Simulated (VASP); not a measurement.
# BPd4 (P1) in VASP: single point with PBE

Aim: the single point of BPd4 with PBE.

All numbers are computed with VASP 6.6.1; they aren't measurements. Logs are shortened: lines on timing, memory, paths and dates and some standing lists are left out, and cuts for length are marked.

## (1) The cell of the first run

The typed cell holds 5 atoms: a = 2.892 Å, b = 4.365 Å, c = 5.856 Å, α = 90.00°, β = 90.00°, γ = 90.00°.

## (2) Single point, PBE (atoms moved at random)

INCAR reads:

```
SYSTEM = BPd4
PREC = Accurate
ENCUT = 630
EDIFF = 1E-6
ISMEAR = -1
SIGMA = 0.05
LREAL = .False.
LASPH = .True.
NELM = 120
ALGO = Normal
ISIF = 2
LWAVE = .False.
LCHARG = .False.
GGA = PE
NBANDS = 46
GGA_COMPAT = .False.
```

KPOINTS reads:

```
regular mesh
0
Gamma
  9 6 5
  0 0 0
```

POSCAR reads:

```
BPd4
1.0
    2.8920299704      0.0000000000      0.0000000000
    0.0000000000      4.3650077954      0.0000000000
    0.0000000000      0.0000000000      5.8563150000
Pd B
4 1
Direct
    0.4997860000     -0.0013280000      0.1979700000
    0.0072420000     -0.0162850000      0.6056660000
    0.0008850000      0.5186000000      0.3229410000
    0.5020220000      0.5034260000      0.8645260000
    0.4972590000     -0.0053940000      0.8653290000
```

Potentials or basis: VASP PAW PBE potentials, release 64 (Pd_sv_GW, B).

On the command line:

```sh
cat potpaw_PBE.64/Pd_sv_GW/POTCAR potpaw_PBE.64/B/POTCAR > POTCAR
mpirun -np 1 vasp_std > vasp.out
```

OUTCAR:

```text
SYSTEM = BPd4
   PREC = Accurate
   ENCUT = 630
   EDIFF = 1E-6
   ISMEAR = -1
   LREAL = .False.
   LASPH = .True.
   NELM = 120
   ISIF = 2
   GGA = PE

 ion  position               nearest neighbor table
   1  0.500  0.999  0.198-   5 1.95   3 2.65   3 2.65
   2  0.007  0.984  0.606-   5 2.08   5 2.12   3 2.62
   3  0.001  0.519  0.323-   2 2.62   1 2.65   1 2.65
   4  0.502  0.503  0.865-   5 2.14   5 2.22
   5  0.497  0.995  0.865-   1 1.95   2 2.08   2 2.12   4 2.14   4 2.22

  LATTYP: Found a simple orthorhombic cell.
 ALAT       =     2.8920299704
 B/A-ratio  =     1.5093231537
 C/A-ratio  =     2.0249842014

  Lattice vectors:

 A1 = (   2.8920299704,   0.0000000000,   0.0000000000)
 A2 = (   0.0000000000,   4.3650077954,   0.0000000000)
 A3 = (   0.0000000000,   0.0000000000,   5.8563150000)

Analysis of symmetry for initial positions (statically):
=====================================================================
 Subroutine PRICEL returns:
 Original cell was already a primitive cell.

 Routine SETGRP: Setting up the symmetry group for a
 simple orthorhombic supercell.

 Subroutine GETGRP returns: Found  1 space group operations
 (whereof  1 operations were pure point group operations)
 out of a pool of  8 trial point group operations.

The static configuration has the point symmetry C_1 .

Analysis of symmetry for dynamics (positions and initial velocities):
=====================================================================
 Subroutine PRICEL returns:
 Original cell was already a primitive cell.

 Routine SETGRP: Setting up the symmetry group for a
 simple orthorhombic supercell.

 Subroutine GETGRP returns: Found  1 space group operations
 (whereof  1 operations were pure point group operations)
 out of a pool of  8 trial point group operations.

The dynamic configuration has the point symmetry C_1 .

 Subroutine INISYM returns: Found  1 space group operations
 (whereof  1 operations are pure point group operations),
 and found     1 'primitive' translations

----------------------------------------------------------------------------------------

                                     Primitive cell

  volume of cell :      73.9286

  direct lattice vectors                    reciprocal lattice vectors
     2.892029970  0.000000000  0.000000000     0.345777883  0.000000000  0.000000000
     0.000000000  4.365007795  0.000000000     0.000000000  0.229094665  0.000000000
     0.000000000  0.000000000  5.856315000     0.000000000  0.000000000  0.170755842

  length of vectors
     2.892029970  4.365007795  5.856315000     0.345777883  0.229094665  0.170755842

  position of ions in fractional coordinates (direct lattice)
     0.499786000  0.998672000  0.197970000
     0.007242000  0.983715000  0.605666000
     0.000885000  0.518600000  0.322941000
     0.502022000  0.503426000  0.864526000
     0.497259000  0.994606000  0.865329000

  ion indices of the primitive-cell ions
   primitive index   ion index
                 1           1
                 2           2
                 3           3
                 4           4
                 5           5

----------------------------------------------------------------------------------------

 KPOINTS: regular mesh

Automatic generation of k-mesh.
 Grid dimensions read from file:
 generate k-points for:    9    6    5

 Generating k-lattice:

  Cartesian coordinates                     Fractional coordinates (reciprocal lattice)
     0.038419765  0.000000000  0.000000000     0.111111111  0.000000000  0.000000000
     0.000000000  0.038182444  0.000000000     0.000000000  0.166666667  0.000000000
     0.000000000  0.000000000  0.034151168     0.000000000  0.000000000  0.200000000

  Length of vectors
     0.038419765  0.038182444  0.034151168

  Shift w.r.t. Gamma in fractional coordinates (k-lattice)
     0.000000000  0.000000000  0.000000000

 Subroutine IBZKPT returns following result:
 ===========================================

 Found    136 irreducible k-points:

 Following reciprocal coordinates:
            Coordinates               Weight
  0.000000  0.000000  0.000000      1.000000
  0.111111  0.000000  0.000000      2.000000
  0.222222  0.000000  0.000000      2.000000
  0.333333  0.000000  0.000000      2.000000
  0.444444  0.000000  0.000000      2.000000
  0.000000  0.166667  0.000000      2.000000
[... 16 lines left out ...]
  0.444444 -0.333333  0.000000      2.000000
  0.000000  0.500000  0.000000      1.000000
 [... further k-points ...]
   k-points           NKPTS =    136   k-points in BZ     NKDIM =    136   number of bands    NBANDS=     46
   number of dos      NEDOS =    301   number of ions     NIONS =      5
   total plane-waves  NPLWV =  41472
   dimension x,y,z NGX =    24 NGY =   36 NGZ =   48
   dimension x,y,z NGXF=    48 NGYF=   72 NGZF=   96
   ions per type =               4   1
   NGX,Y,Z   is equivalent  to a cutoff of  13.80, 13.71, 13.63 a.u.
   NGXF,Y,Z  is equivalent  to a cutoff of  27.59, 27.42, 27.25 a.u.
 SYSTEM =  BPd4
   PREC   = accura    normal or accurate (medium, high low for compatibility)
   ISTART =      0    job   : 0-new  1-cont  2-samecut
   ICHARG =      2    charge: 1-file 2-atom 10-const
   ISPIN  =      1    spin polarized calculation?
   LNONCOLLINEAR =      F non collinear calculations
   LSORBIT =      F    spin-orbit coupling
   LASPH  =      T    aspherical Exc in radial PAW
   ENCUT  =  630.0 eV  46.30 Ry    6.80 a.u.   5.92  8.93 11.99*2*pi/ulx,y,z
   NELM   =    120;   NELMIN=  2; NELMDL= -5     # of ELM steps
   EDIFF  = 0.1E-05   stopping-criterion for ELM
   LREAL  =      F    real-space projection
   EDIFFG = 0.1E-04   stopping-criterion for IOM
   NSW    =      0    number of steps for IOM
   IBRION =     -1    ionic relax: 0-MD 1-quasi-New 2-CG
   NFREE  =      0    steps in history (QN), initial steepest desc. (CG)
   ISIF   =      2    stress and relaxation
   ISYM   =      2    0-nonsym 1-usesym 2-fastsym
   POTIM  = 0.5000    time-step for ionic-motion
   TEBEG  =    0.0;   TEEND  =   0.0 temperature during run
   PSTRESS=    0.0 pullay stress
   NELECT =      75.0000    total number of electrons
   NUPDOWN=      -1.0000    fix difference up-down
   EMIN   =  10.00;   EMAX   =-10.00  energy-range for DOS
   EFERMI =   0.00;   METHOD = LEGACY
   ISMEAR =    -1;   SIGMA  =   0.05  broadening in eV -4-tet -1-fermi 0-gaus
   EFERMI_NEDOS =   21; number of points for ismear=-14 and -15
   IALGO  =     38    algorithm
   IMIX   =      4    mixing-type and parameters
     AMIX     =   0.40;   BMIX     =  1.00
     AMIX_MAG =   1.60;   BMIX_MAG =  1.00
  volume/ion in A,a.u.               =      14.79        99.78
  Fermi-wavevector in a.u.,A,eV,Ry     =   1.644969  3.108542 36.816338  2.705925
  Thomas-Fermi vector in A             =   2.734846
   LORBIT       =      0    0 simple, 1 ext, 2 COOP (PROOUT), +10 PAW based schemes
   GGA     = PE    functional components
   LHFCALC =     F    Hartree Fock is set to
   AEXX    =    0.0000 exact exchange contribution
   IVDW    =     0    specifies the selected vdW correction
   LEPSILON=     F    determine dielectric tensor
   LRPA    =     F    only Hartree local field effects (RPA)
 non-spin polarized calculation
  energy-cutoff  :      630.00
  volume of cell :       73.93
 maximum number of plane-waves:      2678
   NGX = 11   NGY = 17   NGZ = 23

 number of electron      75.0000022 magnetization

 Free energy of the ion-electron system (eV)
  ---------------------------------------------------
  ext. energy  EPLUGINS =         0.00000000
  ---------------------------------------------------
  free energy    TOTEN  =       -21.61764422 eV

  energy without entropy =      -21.59154909  energy(sigma->0) =      -21.60459665

 E-fermi :   7.0019     XC(G=0): -12.5707

 val. band max:        6.9961558605   @ k =   0.2222  -0.1667  -0.2000
 cond. band min:       7.0055963638   @ k =   0.2222   0.1667   0.2000
 fundamental gap:      0.0094405033
 Fermi energy:         7.0019070194

 k-point     1 :       0.0000    0.0000    0.0000
  band No.  band energies     occupation
      1     -77.5786      2.00000
      2     -77.5006      2.00000
      3     -77.0218      2.00000
      4     -76.6710      2.00000
      5     -43.5710      2.00000
      6     -43.4203      2.00000
[... 38 lines left out ...]
     45      15.7605      0.00000
     46      16.8331      0.00000

 k-point     2 :       0.1111    0.0000    0.0000
  band No.  band energies     occupation
      1     -77.5775      2.00000
      2     -77.4996      2.00000
      3     -77.0208      2.00000
      4     -76.6700      2.00000
      5     -43.5669      2.00000
      6     -43.4237      2.00000
[... 38 lines left out ...]
     45      15.9024      0.00000
     46      17.0492      0.00000

 k-point     3 :       0.2222    0.0000    0.0000
  band No.  band energies     occupation
      1     -77.5744      2.00000
      2     -77.4970      2.00000
      3     -77.0182      2.00000
      4     -76.6675      2.00000
      5     -43.5562      2.00000
      6     -43.4334      2.00000
[... 38 lines left out ...]
     45      16.3129      0.00000
     46      16.9911      0.00000

 k-point     4 :       0.3333    0.0000    0.0000
  band No.  band energies     occupation
      1     -77.5709      2.00000
      2     -77.4941      2.00000
      3     -77.0152      2.00000
      4     -76.6646      2.00000
      5     -43.5442      2.00000
      6     -43.4464      2.00000
[... 920 lines left out ...]
     45      15.2505      0.00000
     46      15.8611      0.00000

 k-point    23 :       0.4444   -0.3333    0.0000
  band No.  band energies     occupation
      1     -77.5686      2.00000
      2     -77.4921      2.00000
      3     -77.0133      2.00000
      4     -76.6628      2.00000
      5     -43.5369      2.00000
      6     -43.4578      2.00000
[... 38 lines left out ...]
     45      15.2574      0.00000
     46      15.8581      0.00000

 k-point    24 :       0.0000    0.5000    0.0000
  band No.  band energies     occupation
      1     -77.5785      2.00000
      2     -77.5002      2.00000
      3     -77.0220      2.00000
      4     -76.6717      2.00000
      5     -43.5801      2.00000
      6     -43.4197      2.00000
[... 38 lines left out ...]
     45      17.8427      0.00000
     46      19.0050      0.00000

 [... further k-points ...]

------------------------ aborting loop because EDIFF is reached ----------------------------------------

  FORCE on cell =-STRESS in cart. coord.  units (eV):
  Direction    XX          YY          ZZ          XY          YZ          ZX
  --------------------------------------------------------------------------------------
  -------------------------------------------------------------------------------------
  Total       -1.5161469      0.2080365     -0.7849085      0.0106028      0.1808862      0.1364992
  in kB      -32.8578862      4.5085603    -17.0105107      0.2297838      3.9201588      2.9582068
  external PRESSURE =     -15.1199455 kB  Pullay stress =       0.0000000 kB

 VOLUME and BASIS-vectors are now :
 -----------------------------------------------------------------------------
  energy-cutoff  :      630.00
  volume of cell :       73.93
      direct lattice vectors                 reciprocal lattice vectors
     2.892029970  0.000000000  0.000000000     0.345777883  0.000000000  0.000000000
     0.000000000  4.365007795  0.000000000     0.000000000  0.229094665  0.000000000
     0.000000000  0.000000000  5.856315000     0.000000000  0.000000000  0.170755842

 POSITION                                       TOTAL-FORCE (eV/Angst)
 -----------------------------------------------------------------------------------
      1.44540      4.35921      1.15937         0.032800      0.783964     -0.484130
      0.02094      4.29392      3.54697        -0.103038      0.686550      1.235090
      0.00256      2.26369      1.89124        -0.022489     -1.263246     -0.116412
      1.45186      2.19746      5.06294         0.015753     -0.349620      0.052942
      1.43809      4.34146      5.06764         0.076975      0.142351     -0.687491
 -----------------------------------------------------------------------------------
    total drift:                               -0.000954     -0.000252     -0.000561

  FREE ENERGIE OF THE ION-ELECTRON SYSTEM (eV)
  ---------------------------------------------------
  free  energy   TOTEN  =       -21.6176442237 eV

  energy  without entropy=      -21.5915490854  energy(sigma->0) =      -21.60459665
```

Wall time 16 min (1 thread of Intel Xeon Platinum 8259CL at 2.50GHz (Skylake/Cascade Lake), shared host); peak memory 0.59 GiB.

Results:

```yaml
Free_energy: -21.6176 eV
Pressure: -1.5 GPa
Largest_force: 1.417 eV/Å
Band_gap_on_the_k_mesh: zero (an odd number of electrons rules out a gap without spin polarisation)
```

Forces in eV/Å, atoms in the order of the input:
```
Pd   0.033  0.784 -0.484
Pd  -0.103  0.687  1.235
Pd  -0.022 -1.263 -0.116
Pd   0.016 -0.350  0.053
B    0.077  0.142 -0.687
```

Caveat: the cell differs from its parent crystal (atoms moved at random); forces of over 1 eV/Å act on the atoms, so gaps and moduli don't describe the material at rest.
